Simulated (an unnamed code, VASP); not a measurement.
**Pd3PtSe4: VASP beside the unnamed code**

Contents of INCAR:

```
PREC = Accurate ; ENCUT = 500
EDIFF = 1E-7 ; ISMEAR = 0
SIGMA = 0.1 ; LREAL = False
LASPH = True ; NELM = 120
ALGO = Normal ; ISIF = 3
LWAVE = False ; LCHARG = False
GGA = PE ; IBRION = 2
NSW = 100 ; EDIFFG = -0.01
GGA_COMPAT = False ; NELMIN = 4
KPAR = 4
```

The input KPOINTS:

```
regular mesh
0
Gamma
  6 6 6
```

Contents of POSCAR:

```
Pd3PtSe4
1.0
    6.8275244719      0.0000000000      0.0000000000
    0.0000000000      6.8275244719      0.0000000000
    0.0000000000      0.0000000000      7.0639791619
Pd Pt Se
6 2 8
Direct
    0.2603654743      0.5322935653      0.5000000000
    0.7396345257      0.4677064347      0.5000000000
    0.5322935653      0.7396345257      0.0000000000
    0.4677064347      0.2603654743      0.0000000000
    0.0000000000      0.0000000000      0.7500000000
    0.0000000000      0.0000000000      0.2500000000
    0.0000000000      0.5000000000      0.0000000000
    0.5000000000      0.0000000000      0.5000000000
    0.1921768183      0.3097551793      0.7727644197
    0.1921768183      0.3097551793      0.2272355803
    0.8078231817      0.6902448207      0.2272355803
    0.8078231817      0.6902448207      0.7727644197
    0.3097551793      0.8078231817      0.2727644197
    0.3097551793      0.8078231817      0.7272355803
    0.6902448207      0.1921768183      0.7272355803
    0.6902448207      0.1921768183      0.2727644197
```

Input for the unnamed code:

```yaml
crystal:
  lattice:
    - [6.8275244719, 0.0, 0.0]
    - [0.0, 6.8275244719, 0.0]
    - [0.0, 0.0, 7.0639791619]
  atoms:
    - { symbol: Pd, position: [0.2603654743, 0.5322935653, 0.5] }
    - { symbol: Pd, position: [0.7396345257, 0.4677064347, 0.5] }
    - { symbol: Pd, position: [0.5322935653, 0.7396345257, 0.0] }
    - { symbol: Pd, position: [0.4677064347, 0.2603654743, 0.0] }
    - { symbol: Pd, position: [0.0, 0.0, 0.75] }
    - { symbol: Pd, position: [0.0, 0.0, 0.25] }
    - { symbol: Pt, position: [0.0, 0.5, 0.0] }
    - { symbol: Pt, position: [0.5, 0.0, 0.5] }
    - { symbol: Se, position: [0.1921768183, 0.3097551793, 0.7727644197] }
    - { symbol: Se, position: [0.1921768183, 0.3097551793, 0.2272355803] }
    - { symbol: Se, position: [0.8078231817, 0.6902448207, 0.2272355803] }
    - { symbol: Se, position: [0.8078231817, 0.6902448207, 0.7727644197] }
    - { symbol: Se, position: [0.3097551793, 0.8078231817, 0.2727644197] }
    - { symbol: Se, position: [0.3097551793, 0.8078231817, 0.7272355803] }
    - { symbol: Se, position: [0.6902448207, 0.1921768183, 0.7272355803] }
    - { symbol: Se, position: [0.6902448207, 0.1921768183, 0.2727644197] }
basis:
  ecutwfc: 420
kpoints:
  mp_grid: { grid: [6, 6, 6] }
hamiltonian:
  xc: pbe
scf:
  occupations: { method: gaussian, width: 0.1 }
output:
  forces: true
  stress: true
  eigenvalues: true
relax:
  adjacent_minimum: "off"
  f_tol: 0.01
  max_steps: 80
  cell: { stress_tol: 0.05 }
```

Alike in both runs: task relaxation of cell and atoms; functional PBE; k mesh 6 × 6 × 6; occupations gaussian, width 0.1 eV; no spin polarisation.

```csv
,VASP,unnamed code
version,VASP 6.6.1,unnamed code
potentials or method,"VASP PAW PBE potentials, release 64 (Pd, Pt, Se)","scalar-relativistic, plane waves, PAW"
plane-wave cutoff (eV),500,420
valence electrons in the cell,128,272
```

|  | VASP | unnamed code | unnamed code less VASP |
| --- | --- | --- | --- |
| gap on the k mesh at the Fermi level, each at its own relaxed structure (eV) | none | none | - |
| relaxed volume (Å³/atom) | 20.56 | 20.55 | -0.010 |
| relaxed length of the cell vector where the two differ most in proportion (Å) | 6.844 | 6.842 | -0.0022 |

A gap of «none» marks a metal or a gap that the smearing closes. VASP's potentials hold 128 valence electrons a cell and the unnamed code's 272, so a difference there can come from the potentials and not from the codes.

Neither program's run includes spin-orbit coupling.

Cost of the runs:

- unnamed code: 247 s of wall time on 1 thread of an AMD EPYC 9R45 (Zen 5), started by `dft run input.yaml --threads 1 --pin off --max-ram 2560MiB --backend cpu --events-out ev --progress --plain --runs-dir out`.

Each time is that of a single run on a shared host, so it is rough. The unnamed code's time covers its whole relaxation, of 4 steps. The unnamed code was a development build.
